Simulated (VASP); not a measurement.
# Zr in VASP: single point with revPBE+D3(BJ)

Aim: the single point of Zr with revPBE+D3(BJ).

Everything below comes from runs of VASP 6.6.1. Logs are shortened: lines on timing, memory, paths and dates and some standing lists are left out, and cuts for length are marked.

## Step 1: The cell of the first run

The cell holds a slab with vacuum, 3 atoms: a = 3.096 Å, b = 3.096 Å, c = 21.976 Å, α = 90.00°, β = 90.00°, γ = 120.00°.

## Step 2: Single point, revPBE+D3(BJ)

INCAR

```
SYSTEM = Zr
PREC = Accurate
ENCUT = 400
EDIFF = 1E-6
ISMEAR = 1
SIGMA = 0.1
LREAL = .False.
LASPH = .True.
NELM = 120
ALGO = Normal
ISIF = 2
LWAVE = .False.
LCHARG = .False.
LDIPOL = .True.
IDIPOL = 3
DIPOL = 0.5 0.5 0.437
GGA = RE
IVDW = 12
NBANDS = 25
GGA_COMPAT = .False.
NELMDL = -8
```

KPOINTS

```
regular mesh
0
Gamma
  12 12 1
  0 0 0
```

POSCAR

```
Zr
1.0
    3.0961653915      0.0000000000      0.0000000000
   -1.5480826958      2.6813578833      0.0000000000
    0.0000000000      0.0000000000     21.9762954558
Zr
3
Direct
    0.3333333333      0.6666666667      0.3185250223
    0.6666666667      0.3333333333      0.4330063794
    0.3333333333      0.6666666667      0.5590853698
```

Potentials or basis: VASP PAW PBE potentials, release 64 (Zr_sv).

Started as:

```sh
cat potpaw_PBE.64/Zr_sv/POTCAR > POTCAR
mpirun -np 1 vasp_std > vasp.out
```

OUTCAR:

```text
SYSTEM = Zr
   PREC = Accurate
   ENCUT = 400
   EDIFF = 1E-6
   ISMEAR = 1
   LREAL = .False.
   LASPH = .True.
   NELM = 120
   ISIF = 2
   GGA = RE
   IVDW = 12
   NELMDL = -8
 IVDW          = 12

 ion  position               nearest neighbor table
   1  0.333  0.667  0.319-   2 3.09   2 3.09   2 3.09
   2  0.667  0.333  0.433-   1 3.09   1 3.09   1 3.09   3 3.30   3 3.30   3 3.30
   3  0.333  0.667  0.559-   2 3.30   2 3.30   2 3.30

  LATTYP: Found a hexagonal cell.
 ALAT       =     3.0961653915
 C/A-ratio  =     7.0979074684

  Lattice vectors:

 A1 = (   3.0961653915,   0.0000000000,   0.0000000000)
 A2 = (  -1.5480826958,   2.6813578833,   0.0000000000)
 A3 = (   0.0000000000,   0.0000000000,  21.9762954558)

Analysis of symmetry for initial positions (statically):
=====================================================================
 Subroutine PRICEL returns:
 Original cell was already a primitive cell.

 Routine SETGRP: Setting up the symmetry group for a
 hexagonal supercell.

 Subroutine GETGRP returns: Found  6 space group operations
 (whereof  6 operations were pure point group operations)
 out of a pool of 24 trial point group operations.

The static configuration has the point symmetry C_3v.

Analysis of symmetry for dynamics (positions and initial velocities):
=====================================================================
 Subroutine PRICEL returns:
 Original cell was already a primitive cell.

 Routine SETGRP: Setting up the symmetry group for a
 hexagonal supercell.

 Subroutine GETGRP returns: Found  6 space group operations
 (whereof  6 operations were pure point group operations)
 out of a pool of 24 trial point group operations.

The dynamic configuration has the point symmetry C_3v.

 Subroutine INISYM returns: Found  6 space group operations
 (whereof  6 operations are pure point group operations),
 and found     1 'primitive' translations

----------------------------------------------------------------------------------------

                                     Primitive cell

  volume of cell :     182.4456

  direct lattice vectors                    reciprocal lattice vectors
     3.096165392  0.000000000  0.000000000     0.322980162  0.186472684  0.000000000
    -1.548082696  2.681357883  0.000000000     0.000000000  0.372945367  0.000000000
     0.000000000  0.000000000 21.976295456     0.000000000  0.000000000  0.045503575

  length of vectors
     3.096165392  3.096165391 21.976295456     0.372945367  0.372945367  0.045503575

  position of ions in fractional coordinates (direct lattice)
     0.333333333  0.666666667  0.318525022
     0.666666667  0.333333333  0.433006379
     0.333333333  0.666666667  0.559085370

  ion indices of the primitive-cell ions
   primitive index   ion index
                 1           1
                 2           2
                 3           3

----------------------------------------------------------------------------------------

 KPOINTS: regular mesh

Automatic generation of k-mesh.
 Grid dimensions read from file:
 generate k-points for:   12   12    1

 Generating k-lattice:

  Cartesian coordinates                     Fractional coordinates (reciprocal lattice)
     0.026915014  0.015539390  0.000000000     0.083333333  0.000000000  0.000000000
     0.000000000  0.031078781  0.000000000     0.000000000  0.083333333  0.000000000
     0.000000000  0.000000000  0.045503575     0.000000000  0.000000000  1.000000000

  Length of vectors
     0.031078781  0.031078781  0.045503575

  Shift w.r.t. Gamma in fractional coordinates (k-lattice)
     0.000000000  0.000000000  0.000000000

 Subroutine IBZKPT returns following result:
 ===========================================

 Found     19 irreducible k-points:

 Following reciprocal coordinates:
            Coordinates               Weight
  0.000000  0.000000  0.000000      1.000000
  0.083333  0.000000  0.000000      6.000000
  0.166667 -0.000000  0.000000      6.000000
  0.250000 -0.000000  0.000000      6.000000
  0.333333 -0.000000  0.000000      6.000000
  0.416667 -0.000000  0.000000      6.000000
[... 11 lines left out ...]
  0.333333  0.250000  0.000000     12.000000
  0.333333  0.333333  0.000000      2.000000
   k-points           NKPTS =     19   k-points in BZ     NKDIM =     19   number of bands    NBANDS=     25
   number of dos      NEDOS =    301   number of ions     NIONS =      3
   total plane-waves  NPLWV =  57600
   dimension x,y,z NGX =    20 NGY =   20 NGZ =  144
   dimension x,y,z NGXF=    40 NGYF=   40 NGZF=  288
   ions per type =               3
   NGX,Y,Z   is equivalent  to a cutoff of  10.74, 10.74, 10.89 a.u.
   NGXF,Y,Z  is equivalent  to a cutoff of  21.48, 21.48, 21.79 a.u.
 SYSTEM =  Zr
   PREC   = accura    normal or accurate (medium, high low for compatibility)
   ISTART =      0    job   : 0-new  1-cont  2-samecut
   ICHARG =      2    charge: 1-file 2-atom 10-const
   ISPIN  =      1    spin polarized calculation?
   LNONCOLLINEAR =      F non collinear calculations
   LSORBIT =      F    spin-orbit coupling
   LASPH  =      T    aspherical Exc in radial PAW
   ENCUT  =  400.0 eV  29.40 Ry    5.42 a.u.   5.05  5.05 35.84*2*pi/ulx,y,z
   NELM   =    120;   NELMIN=  2; NELMDL= -8     # of ELM steps
   EDIFF  = 0.1E-05   stopping-criterion for ELM
   LREAL  =      F    real-space projection
   EDIFFG = 0.1E-04   stopping-criterion for IOM
   NSW    =      0    number of steps for IOM
   IBRION =     -1    ionic relax: 0-MD 1-quasi-New 2-CG
   NFREE  =      0    steps in history (QN), initial steepest desc. (CG)
   ISIF   =      2    stress and relaxation
   ISYM   =      2    0-nonsym 1-usesym 2-fastsym
   POTIM  = 0.5000    time-step for ionic-motion
   TEBEG  =    0.0;   TEEND  =   0.0 temperature during run
   PSTRESS=    0.0 pullay stress
   NELECT =      36.0000    total number of electrons
   NUPDOWN=      -1.0000    fix difference up-down
   EMIN   =  10.00;   EMAX   =-10.00  energy-range for DOS
   EFERMI =   0.00;   METHOD = LEGACY
   ISMEAR =     1;   SIGMA  =   0.10  broadening in eV -4-tet -1-fermi 0-gaus
   EFERMI_NEDOS =   21; number of points for ismear=-14 and -15
   IALGO  =     38    algorithm
   IMIX   =      4    mixing-type and parameters
     AMIX     =   0.40;   BMIX     =  1.00
     AMIX_MAG =   1.60;   BMIX_MAG =  1.00
  volume/ion in A,a.u.               =      60.82       410.40
  Fermi-wavevector in a.u.,A,eV,Ry     =   0.953084  1.801068 12.359113  0.908369
  Thomas-Fermi vector in A             =   2.081706
   LORBIT       =      0    0 simple, 1 ext, 2 COOP (PROOUT), +10 PAW based schemes
   GGA     = RE    functional components
   LHFCALC =     F    Hartree Fock is set to
   AEXX    =    0.0000 exact exchange contribution
   IVDW    =    12    specifies the selected vdW correction
   LEPSILON=     F    determine dielectric tensor
   LRPA    =     F    only Hartree local field effects (RPA)
 non-spin polarized calculation
 Methfessel and Paxton  Order N= 1 SIGMA  =   0.10
  energy-cutoff  :      400.00
  volume of cell :      182.45
 maximum number of plane-waves:      3345
   NGX = 11   NGY = 11   NGZ = 71

 dipolmoment           0.000000      0.000000      0.018255 electrons x Angstroem

 number of electron      36.0000001 magnetization

 dipolmoment           0.000000      0.000000     -0.008744 electrons x Angstroem

 Free energy of the ion-electron system (eV)
  ---------------------------------------------------
  ext. energy  EPLUGINS =         0.00000000
  ---------------------------------------------------
  free energy    TOTEN  =       -22.78054598 eV

  energy without entropy =      -22.78264831  energy(sigma->0) =      -22.78124675

 E-fermi :   0.9781     XC(G=0):  -5.0356

 val. band max:        0.9631308675   @ k =   0.2500  -0.0000   0.0000
 cond. band min:       0.9986405059   @ k =   0.2500   0.0833   0.0000
 fundamental gap:      0.0355096385
 Fermi energy:         0.9780618592

 k-point     1 :       0.0000    0.0000    0.0000
  band No.  band energies     occupation
      1     -47.7667      2.00000
      2     -47.7317      2.00000
      3     -47.4063      2.00000
      4     -26.0823      2.00000
      5     -25.8456      2.00000
      6     -25.2562      2.00000
[... 17 lines left out ...]
     24       2.5119     -0.00000
     25       2.5119     -0.00000

 k-point     2 :       0.0833    0.0000    0.0000
  band No.  band energies     occupation
      1     -47.7574      2.00000
      2     -47.7220      2.00000
      3     -47.3976      2.00000
      4     -26.0636      2.00000
      5     -25.8381      2.00000
      6     -25.3355      2.00000
[... 17 lines left out ...]
     24       2.4079     -0.00000
     25       2.6974     -0.00000

 k-point     3 :       0.1667   -0.0000    0.0000
  band No.  band energies     occupation
      1     -47.7319      2.00000
      2     -47.6953      2.00000
      3     -47.3738      2.00000
      4     -26.0130      2.00000
      5     -25.8208      2.00000
      6     -25.5245      2.00000
[... 17 lines left out ...]
     24       2.9339     -0.00000
     25       3.2294      0.00000

 k-point     4 :       0.2500   -0.0000    0.0000
  band No.  band energies     occupation
      1     -47.6969      2.00000
      2     -47.6584      2.00000
      3     -47.3411      2.00000
      4     -25.9576      2.00000
      5     -25.8185      2.00000
      6     -25.7612      2.00000
[... 17 lines left out ...]
     24       3.6110      0.00000
     25       3.6761      0.00000
[... 337 lines left out ...]
 k-point    17 :       0.2500    0.2500    0.0000
  band No.  band energies     occupation
      1     -47.6261      2.00000
      2     -47.5836      2.00000
      3     -47.2751      2.00000
      4     -26.0898      2.00000
      5     -26.0569      2.00000
      6     -25.9153      2.00000
[... 17 lines left out ...]
     24       3.8338      0.00000
     25       4.2151      0.00000

 k-point    18 :       0.3333    0.2500    0.0000
  band No.  band energies     occupation
      1     -47.6130      2.00000
      2     -47.5698      2.00000
      3     -47.2629      2.00000
      4     -26.0954      2.00000
      5     -26.0704      2.00000
      6     -25.9135      2.00000
[... 17 lines left out ...]
     24       4.3294      0.00000
     25       4.4216      0.00000

 k-point    19 :       0.3333    0.3333    0.0000
  band No.  band energies     occupation
      1     -47.6082      2.00000
      2     -47.5648      2.00000
      3     -47.2584      2.00000
      4     -25.9988      2.00000
      5     -25.9693      2.00000
      6     -25.9414      2.00000
[... 17 lines left out ...]
     24       4.3316      0.00000
     25       4.4265      0.00000

------------------------ aborting loop because EDIFF is reached ----------------------------------------

 vacuum level on the upper side and lower side of the slab       (xc-potential included)        -0.559        -0.516

 Edisp (eV)   -2.06024

 E8    (eV) :    -1.5761

  FORCE on cell =-STRESS in cart. coord.  units (eV):
  Direction    XX          YY          ZZ          XY          YZ          ZX
  --------------------------------------------------------------------------------------
  -------------------------------------------------------------------------------------
  Total      -0.92230    -0.92230    -1.23488     0.00000     0.00000    -0.00000
  in kB      -8.09937    -8.09937   -10.84430     0.00000     0.00000    -0.00000
  external pressure =       -9.01 kB  Pullay stress =        0.00 kB

 VOLUME and BASIS-vectors are now :
 -----------------------------------------------------------------------------
  energy-cutoff  :      400.00
  volume of cell :      182.45
      direct lattice vectors                 reciprocal lattice vectors
     3.096165392  0.000000000  0.000000000     0.322980162  0.186472684  0.000000000
    -1.548082696  2.681357883  0.000000000     0.000000000  0.372945367  0.000000000
     0.000000000  0.000000000 21.976295456     0.000000000  0.000000000  0.045503575

 POSITION                                       TOTAL-FORCE (eV/Angst)
 -----------------------------------------------------------------------------------
     -0.00000      1.78757      7.00000         0.000000      0.000000     -0.119379
      1.54808      0.89379      9.51588        -0.000000      0.000000      0.625032
     -0.00000      1.78757     12.28663         0.000000     -0.000000     -0.505653
 -----------------------------------------------------------------------------------
    total drift:                                0.000000     -0.000000      0.000447

  FREE ENERGIE OF THE ION-ELECTRON SYSTEM (eV)
  ---------------------------------------------------
  free  energy   TOTEN  =       -24.8407829174 eV

  energy  without entropy=      -24.8428852528  energy(sigma->0) =      -24.84148370

 vacuum level on the upper side and lower side of the slab         4.081         4.587
```

It took 2.1 min on 1 thread of Intel Xeon (Emerald Rapids), shared host; peak memory 0.25 GiB.

Results:

| Property | Result |
| --- | --- |
| Free energy | -24.8408 eV |
| Largest force | 0.625 eV/Å |
| Band gap on the k mesh | zero (bands 18 and 19 overlap by 0.55 eV) |
| Dispersion energy per atom | -0.687 eV |

Forces on the atoms (eV/Å):
```
Zr   0.000  0.000 -0.119
Zr   0.000  0.000  0.625
Zr   0.000  0.000 -0.506
```

Caveat: the PAW data sets were made with another functional, which shifts forces and pressure a little.

The gap in the log of VASP goes by the Fermi energy; the results here count the filled bands.